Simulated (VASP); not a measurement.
# Au (P6_3/mmc) in VASP: further runs

The runs below take Au through single point, with LDA.

All numbers are computed with VASP 6.6.1; they aren't measurements. Logs are shortened: lines on timing, memory, paths and dates and some standing lists are left out, and cuts for length are marked.

## 1. The cell of the first run

The structure is hexagonal, space group P6_3/mmc (No. 194). Conventional cell: a = 2.900 Å, b = 2.900 Å, c = 4.831 Å, α = 90.00°, β = 90.00°, γ = 120.00°. Au (site symmetry -6m2) has 12 Au at 2.90 to 2.94 Å within 3.8 Å.

This isn't the form of Au at room conditions, which is fcc.

## 2. Single point, LDA (zz strain of -1 %)

Contents of INCAR:

```
SYSTEM = Au
PREC = Accurate
ENCUT = 500
EDIFF = 1E-6
ISMEAR = -1
SIGMA = 0.03
LREAL = .False.
LASPH = .True.
NELM = 120
ALGO = Normal
ISIF = 2
LWAVE = .False.
LCHARG = .True.
LELF = .True.
LVHAR = .True.
NBANDS = 18
GGA_COMPAT = .False.
```

Contents of KPOINTS:

```
regular mesh
0
Gamma
  14 14 8
  0 0 0
```

Contents of POSCAR:

```
Au
1.0
    2.8999984104      0.0000000000      0.0000000000
   -1.4499992052      2.5114722944      0.0000000000
    0.0000000000      0.0000000000      4.8312000000
Au
2
Direct
    0.3333333333      0.6666666667      0.7500000000
    0.6666666667      0.3333333333      0.2500000000
```

Potentials or basis: VASP PAW LDA potentials, release 64 (Au).

On the command line:

```bash
$ cat potpaw_LDA.64/Au/POTCAR > POTCAR
$ mpirun -np 1 vasp_std > vasp.out
```

OUTCAR:

```text
SYSTEM = Au
   PREC = Accurate
   ENCUT = 500
   EDIFF = 1E-6
   ISMEAR = -1
   LREAL = .False.
   LASPH = .True.
   NELM = 120
   ISIF = 2

 ion  position               nearest neighbor table
   1  0.333  0.667  0.750-   2 2.94   2 2.94   2 2.94   2 2.94   2 2.94   2 2.94
   2  0.667  0.333  0.250-   1 2.94   1 2.94   1 2.94   1 2.94   1 2.94   1 2.94

  LATTYP: Found a hexagonal cell.
 ALAT       =     2.8999984104
 C/A-ratio  =     1.6659319476

  Lattice vectors:

 A1 = (   2.8999984104,   0.0000000000,   0.0000000000)
 A2 = (  -1.4499992052,   2.5114722944,   0.0000000000)
 A3 = (   0.0000000000,   0.0000000000,   4.8312000000)

Analysis of symmetry for initial positions (statically):
=====================================================================
 Subroutine PRICEL returns:
 Original cell was already a primitive cell.

 Routine SETGRP: Setting up the symmetry group for a
 hexagonal supercell.

 Subroutine GETGRP returns: Found 24 space group operations
 (whereof 12 operations were pure point group operations)
 out of a pool of 24 trial point group operations.

The static configuration has the point symmetry D_3d.
 The point group associated with its full space group is D_6h.

Analysis of symmetry for dynamics (positions and initial velocities):
=====================================================================
 Subroutine PRICEL returns:
 Original cell was already a primitive cell.

 Routine SETGRP: Setting up the symmetry group for a
 hexagonal supercell.

 Subroutine GETGRP returns: Found 24 space group operations
 (whereof 12 operations were pure point group operations)
 out of a pool of 24 trial point group operations.

The dynamic configuration has the point symmetry D_3d.
 The point group associated with its full space group is D_6h.

 Subroutine INISYM returns: Found 24 space group operations
 (whereof 12 operations are pure point group operations),
 and found     1 'primitive' translations

----------------------------------------------------------------------------------------

                                     Primitive cell

  volume of cell :      35.1869

  direct lattice vectors                    reciprocal lattice vectors
     2.899998410  0.000000000  0.000000000     0.344827775  0.199086409  0.000000000
    -1.449999205  2.511472294  0.000000000     0.000000000  0.398172818  0.000000000
     0.000000000  0.000000000  4.831200000     0.000000000  0.000000000  0.206987912

  length of vectors
     2.899998410  2.899998410  4.831200000     0.398172818  0.398172818  0.206987912

  position of ions in fractional coordinates (direct lattice)
     0.333333333  0.666666667  0.750000000
     0.666666667  0.333333333  0.250000000

  ion indices of the primitive-cell ions
   primitive index   ion index
                 1           1
                 2           2

----------------------------------------------------------------------------------------

 KPOINTS: regular mesh

Automatic generation of k-mesh.
 Grid dimensions read from file:
 generate k-points for:   14   14    8

 Generating k-lattice:

  Cartesian coordinates                     Fractional coordinates (reciprocal lattice)
     0.024630555  0.014220458  0.000000000     0.071428571  0.000000000  0.000000000
     0.000000000  0.028440916  0.000000000     0.000000000  0.071428571  0.000000000
     0.000000000  0.000000000  0.025873489     0.000000000  0.000000000  0.125000000

  Length of vectors
     0.028440916  0.028440916  0.025873489

  Shift w.r.t. Gamma in fractional coordinates (k-lattice)
     0.000000000  0.000000000  0.000000000

 Subroutine IBZKPT returns following result:
 ===========================================

 Found    120 irreducible k-points:

 Following reciprocal coordinates:
            Coordinates               Weight
  0.000000  0.000000  0.000000      1.000000
  0.071429 -0.000000  0.000000      6.000000
  0.142857 -0.000000  0.000000      6.000000
  0.214286 -0.000000  0.000000      6.000000
  0.285714 -0.000000  0.000000      6.000000
  0.357143 -0.000000  0.000000      6.000000
[... 16 lines left out ...]
  0.285714  0.285714  0.000000      6.000000
  0.357143  0.285714  0.000000      6.000000
 [... further k-points ...]
   k-points           NKPTS =    120   k-points in BZ     NKDIM =    120   number of bands    NBANDS=     18
   number of dos      NEDOS =    301   number of ions     NIONS =      2
   total plane-waves  NPLWV =  20736
   dimension x,y,z NGX =    24 NGY =   24 NGZ =   36
   dimension x,y,z NGXF=    48 NGYF=   48 NGZF=   72
   ions per type =               2
   NGX,Y,Z   is equivalent  to a cutoff of  13.76, 13.76, 12.39 a.u.
   NGXF,Y,Z  is equivalent  to a cutoff of  27.52, 27.52, 24.78 a.u.
 SYSTEM =  Au
   PREC   = accura    normal or accurate (medium, high low for compatibility)
   ISTART =      0    job   : 0-new  1-cont  2-samecut
   ICHARG =      2    charge: 1-file 2-atom 10-const
[... 88 lines left out ...]
      2       2.0923      2.00000
      3       3.8463      2.00000
      4       4.3794      2.00000
      5       4.6340      2.00000
      6       4.6954      2.00000
[... 10 lines left out ...]
     17      25.2437      0.00000
     18      26.4497      0.00000

 k-point     4 :       0.2143   -0.0000    0.0000
  band No.  band energies     occupation
      1       0.4671      2.00000
      2       2.4577      2.00000
      3       3.7616      2.00000
      4       4.0393      2.00000
      5       4.2214      2.00000
      6       4.8161      2.00000
[... 10 lines left out ...]
     17      25.2432      0.00000
     18      25.8191      0.00000

 k-point     5 :       0.2857   -0.0000    0.0000
  band No.  band energies     occupation
      1       1.2381      2.00000
      2       2.5234      2.00000
      3       3.4516      2.00000
      4       3.9821      2.00000
      5       4.2241      2.00000
      6       4.6131      2.00000
[... 10 lines left out ...]
     17      23.2951      0.00000
     18      25.2263      0.00000

 k-point     6 :       0.3571   -0.0000    0.0000
  band No.  band energies     occupation
      1       1.8236      2.00000
      2       2.3695      2.00000
      3       3.0129      2.00000
      4       4.2783      2.00000
      5       4.4460      2.00000
      6       4.6008      2.00000
[... 10 lines left out ...]
     17      21.9799      0.00000
     18      24.3171      0.00000

 k-point     7 :       0.4286   -0.0000    0.0000
  band No.  band energies     occupation
      1       2.0748      2.00000
      2       2.2213      2.00000
      3       2.7446      2.00000
      4       4.3372      2.00000
      5       4.5638      2.00000
      6       4.6261      2.00000
[... 10 lines left out ...]
     17      20.8360      0.00000
     18      23.6933      0.00000

 k-point     8 :       0.5000   -0.0000    0.0000
  band No.  band energies     occupation
      1       2.1385      2.00000
      2       2.1549      2.00000
      3       2.6544      2.00000
      4       4.2996      2.00000
      5       4.5208      2.00000
      6       4.7774      2.00000
[... 10 lines left out ...]
     17      20.2992      0.00000
     18      23.4810      0.00000
[... 229 lines left out ...]
     17      20.4400      0.00000
     18      22.9285      0.00000

 k-point    20 :       0.2143    0.2143    0.0000
  band No.  band energies     occupation
      1       2.3391      2.00000
      2       3.0865      2.00000
      3       3.1902      2.00000
      4       3.3277      2.00000
      5       4.1155      2.00000
      6       4.5027      2.00000
[... 10 lines left out ...]
     17      22.8120      0.00000
     18      23.3439      0.00000

 k-point    21 :       0.2857    0.2143    0.0000
  band No.  band energies     occupation
      1       2.7524      2.00000
      2       2.8765      2.00000
      3       3.0564      2.00000
      4       3.7442      2.00000
      5       4.0672      2.00000
      6       4.6031      2.00000
[... 10 lines left out ...]
     17      21.7833      0.00000
     18      22.2792      0.00000

 k-point    22 :       0.3571    0.2143    0.0000
  band No.  band energies     occupation
      1       2.7663      2.00000
      2       2.8762      2.00000
      3       2.9403      2.00000
      4       4.1089      2.00000
      5       4.1576      2.00000
      6       4.4131      2.00000
[... 10 lines left out ...]
     17      20.6097      0.00000
     18      21.7080      0.00000

 k-point    23 :       0.2857    0.2857    0.0000
  band No.  band energies     occupation
      1       2.7975      2.00000
      2       3.0390      2.00000
      3       3.3030      2.00000
      4       3.7701      2.00000
      5       4.0660      2.00000
      6       4.4004      2.00000
[... 10 lines left out ...]
     17      20.2090      0.00000
     18      20.7855      0.00000

 k-point    24 :       0.3571    0.2857    0.0000
  band No.  band energies     occupation
      1       2.7716      2.00000
      2       3.1909      2.00000
      3       3.2486      2.00000
      4       3.8904      2.00000
      5       4.1283      2.00000
      6       4.2637      2.00000
[... 10 lines left out ...]
     17      19.6066      0.00000
     18      19.8627      0.00000

 [... further k-points ...]
[... 5 lines left out ...]
  --------------------------------------------------------------------------------------
  -------------------------------------------------------------------------------------
  Total       -2.0022710     -2.0022710     -1.9637534      0.0000000      0.0000000      0.0000000
  in kB      -91.1700683    -91.1700683    -89.4162338      0.0000000      0.0000000      0.0000000
  external PRESSURE =     -90.5854568 kB  Pullay stress =       0.0000000 kB

 VOLUME and BASIS-vectors are now :
 -----------------------------------------------------------------------------
  energy-cutoff  :      500.00
  volume of cell :       35.19
      direct lattice vectors                 reciprocal lattice vectors
     2.899998410  0.000000000  0.000000000     0.344827775  0.199086409  0.000000000
    -1.449999205  2.511472294  0.000000000     0.000000000  0.398172818  0.000000000
     0.000000000  0.000000000  4.831200000     0.000000000  0.000000000  0.206987912

 POSITION                                       TOTAL-FORCE (eV/Angst)
 -----------------------------------------------------------------------------------
     -0.00000      1.67431      3.62340         0.000000     -0.000000      0.000000
      1.45000      0.83716      1.20780        -0.000000      0.000000      0.000000
 -----------------------------------------------------------------------------------
    total drift:                               -0.000000      0.000000     -0.000000

  FREE ENERGIE OF THE ION-ELECTRON SYSTEM (eV)
  ---------------------------------------------------
  free  energy   TOTEN  =        -8.8100919537 eV

  energy  without entropy=       -8.8067070145  energy(sigma->0) =       -8.80839948
```

It took 33 s on 1 thread of Intel Xeon 8481C, shared host; peak memory 0.18 GiB.

What came out:

```yaml
Free_energy: -8.8101 eV
Pressure: -9.1 GPa
Band_gap_on_the_k_mesh: zero (bands 11 and 12 overlap by 6.34 eV)
```

Caveat: the cell differs from its parent crystal (zz strain of -1 %); the cell stands under tension; spin-orbit coupling is left out, which moves the levels of the heavy elements.

## 3. Single point, LDA (zz strain of -2 %)

Contents of INCAR:

```
ALGO     = Normal         # electronic algorithm
EDIFF    = 1E-6           # SCF threshold, eV
ENCUT    = 500            # plane-wave cutoff, eV
GGA_COMPAT= F            
ISIF     = 2              # what is computed and relaxed
ISMEAR   = -1             # smearing method
LASPH    = T              # aspherical terms in the spheres
LCHARG   = F              # write CHGCAR
LREAL    = F              # projectors in reciprocal space
LWAVE    = F              # write WAVECAR
NBANDS   = 18             # bands
NELM     = 120            # most SCF steps
PREC     = Accurate       # precision mode
SIGMA    = 0.03           # smearing width, eV
```

Contents of KPOINTS:

```
k-points
0
Gamma
  14 14 8
```

Changes to POSCAR since step 2:

```diff
@@ -4,3 +4,3 @@
    -1.4499992052      2.5114722944      0.0000000000
-    0.0000000000      0.0000000000      4.8312000000
+    0.0000000000      0.0000000000      4.7824000000
 Au
```

Potentials or basis: VASP PAW LDA potentials, release 64 (Au).

On the command line:

```bash
$ cat potpaw_LDA.64/Au/POTCAR > POTCAR
$ mpirun -np 1 vasp_std > vasp.out
```

It took 32 s on 1 thread of Intel Xeon (Emerald Rapids), shared host; peak memory 0.18 GiB.

The run converged. Its results:

* Free energy: -8.8274 eV
* Pressure: -7.7 GPa
* Band gap on the k mesh: zero (bands 11 and 12 overlap by 6.36 eV)

Stress tensor (GPa, compression positive):
```
-8.05  0.00  0.00
 0.00 -8.05  0.00
 0.00  0.00 -6.86
```

Levels at points of the mesh, in eV from the Fermi level:
| k point | band 9 | band 10 | band 11 | band 12 | band 13 | band 14 |
| --- | --- | --- | --- | --- | --- | --- |
| (0.00, 0.00, 0.00) | -3.51 | -2.09 | -2.09 | -0.89 | 2.85 | 14.55 |
| (0.50, 0.00, 0.00) | -1.82 | -1.65 | 0.37 | 1.49 | 5.83 | 7.32 |
| (0.00, 0.00, 0.50) | -2.55 | -2.55 | -2.55 | -2.55 | 10.94 | 10.94 |
| (0.50, 0.00, 0.50) | -1.73 | -1.73 | 0.51 | 0.51 | 3.86 | 3.86 |

Caveat: the cell differs from its parent crystal (zz strain of -2 %); the cell stands under tension; spin-orbit coupling is left out, which moves the levels of the heavy elements.

## 4. Single point, LDA (zz strain of +1 %)

Contents of INCAR:

```
SYSTEM = Au
ALGO     = Normal         ! electronic algorithm
EDIFF    = 1E-6           ! SCF threshold, eV
ENCUT    = 500            ! plane-wave cutoff, eV
GGA      = CA             ! functional
GGA_COMPAT= .False.      
ISIF     = 2              ! what is computed and relaxed
ISMEAR   = -1             ! smearing method
LASPH    = .True.         ! aspherical terms in the spheres
LCHARG   = .False.        ! write CHGCAR
LREAL    = .False.        ! projectors in reciprocal space
LWAVE    = .False.        ! write WAVECAR
NBANDS   = 18             ! bands
NELM     = 120            ! most SCF steps
PREC     = Accurate       ! precision mode
SIGMA    = 0.03           ! smearing width, eV
```

Contents of KPOINTS:

```
k-points
0
Gamma
  14 14 8
  0 0 0
```

Changes to POSCAR since step 3:

```diff
@@ -4,3 +4,3 @@
    -1.4499992052      2.5114722944      0.0000000000
-    0.0000000000      0.0000000000      4.7824000000
+    0.0000000000      0.0000000000      4.9288000000
 Au
```

On the command line:

```bash
$ cat potpaw_LDA.64/Au/POTCAR > POTCAR
$ mpirun -np 1 vasp_std > vasp.out
```

Run time: 30 s. Hardware: 1 thread of Intel Xeon 8481C, shared host; peak memory 0.18 GiB.

The run converged. Its results:

- Free energy: -8.7652 eV
- Pressure: -11.4 GPa
- Band gap on the k mesh: zero (bands 11 and 12 overlap by 6.28 eV)

Stress tensor (GPa, compression positive):
```
-11.47   0.00   0.00
  0.00 -11.47   0.00
  0.00   0.00 -11.22
```

Levels at points of the mesh, in eV from the Fermi level:
| k point | band 8 | band 9 | band 10 | band 11 | band 12 | band 13 | band 14 | band 15 |
| --- | --- | --- | --- | --- | --- | --- | --- | --- |
| (0.00, 0.00, 0.00) | -3.33 | -3.33 | -2.12 | -2.12 | -1.01 | 2.28 | 14.67 | 15.41 |
| (0.50, 0.00, 0.00) | -1.93 | -1.80 | -1.64 | 0.39 | 1.51 | 5.49 | 6.89 | 7.02 |
| (0.00, 0.00, 0.50) | -4.35 | -2.54 | -2.54 | -2.54 | -2.54 | 10.01 | 10.01 | 14.93 |
| (0.50, 0.00, 0.50) | -2.33 | -1.70 | -1.70 | 0.55 | 0.55 | 3.72 | 3.72 | 12.77 |

Caveat: the cell differs from its parent crystal (zz strain of +1 %); the cell stands under tension; spin-orbit coupling is left out, which moves the levels of the heavy elements.

## 5. Single point, LDA (zz strain of +2 %)

Contents of INCAR:

```
SYSTEM = Au
PREC = Accurate
ENCUT = 500
EDIFF = 1E-6
ISMEAR = -1
SIGMA = 0.03
LREAL = .FALSE.
LASPH = .TRUE.
NELM = 120
ALGO = Normal
ISIF = 2
LWAVE = .FALSE.
LCHARG = .FALSE.
NBANDS = 18
GGA_COMPAT = .FALSE.
```

Contents of KPOINTS:

```
Automatic mesh
0
G
  14 14 8
  0 0 0
```

Changes to POSCAR since step 4:

```diff
@@ -4,3 +4,3 @@
    -1.4499992052      2.5114722944      0.0000000000
-    0.0000000000      0.0000000000      4.9288000000
+    0.0000000000      0.0000000000      4.9776000000
 Au
```

On the command line:

```bash
$ cat potpaw_LDA.64/Au/POTCAR > POTCAR
$ mpirun -np 1 vasp_std > vasp.out
```

Wall time 54 s (1 thread of Intel Xeon (Emerald Rapids), shared host); peak memory 0.18 GiB.

The run converged. Its results:

* Free energy: -8.7394 eV
* Pressure: -12.4 GPa
* Band gap on the k mesh: zero (bands 11 and 12 overlap by 6.25 eV)

Stress tensor (GPa, compression positive):
```
-12.47   0.00   0.00
  0.00 -12.47   0.00
  0.00   0.00 -12.27
```

Levels at points of the mesh, in eV from the Fermi level:
| k point | band 7 | band 8 | band 9 | band 10 | band 11 | band 12 | band 13 | band 14 | band 15 | band 16 |
| --- | --- | --- | --- | --- | --- | --- | --- | --- | --- | --- |
| (0.00, 0.00, 0.00) | -4.05 | -3.27 | -3.27 | -2.12 | -2.12 | -1.04 | 2.11 | 14.71 | 15.20 | 16.65 |
| (0.50, 0.00, 0.00) | -3.41 | -1.97 | -1.78 | -1.63 | 0.40 | 1.52 | 5.39 | 6.76 | 6.93 | 10.33 |
| (0.00, 0.00, 0.50) | -4.32 | -4.32 | -2.53 | -2.53 | -2.53 | -2.53 | 9.72 | 9.72 | 14.97 | 14.97 |
| (0.50, 0.00, 0.50) | -2.33 | -2.33 | -1.69 | -1.69 | 0.56 | 0.56 | 3.68 | 3.68 | 12.57 | 12.57 |

Caveat: the cell differs from its parent crystal (zz strain of +2 %); the cell stands under tension; spin-orbit coupling is left out, which moves the levels of the heavy elements.

## 6. Overview

| cell | gap on the mesh (eV) | pressure (GPa) |
| --- | --- | --- |
| a = 2.900, b = 2.900, c = 4.831 Å, angles 90.0, 90.0, 120.0°, 2 atoms | none | -9.1 |
| a = 2.900, b = 2.900, c = 4.782 Å, angles 90.0, 90.0, 120.0°, 2 atoms | none | -7.7 |
| a = 2.900, b = 2.900, c = 4.929 Å, angles 90.0, 90.0, 120.0°, 2 atoms | none | -11.4 |
| a = 2.900, b = 2.900, c = 4.978 Å, angles 90.0, 90.0, 120.0°, 2 atoms | none | -12.4 |

Alike in all rows: task single point; level LDA; potentials or basis VASP PAW LDA potentials, release 64 (Au); no spin polarisation; k mesh 14 × 14 × 8; cutoff (eV) 500; smearing fermi-dirac 0.03 eV.

Caveats: the cell stands under tension; spin-orbit coupling is left out, which moves the levels of the heavy elements.

Absolute energies hang on the potentials; compare differences alone.
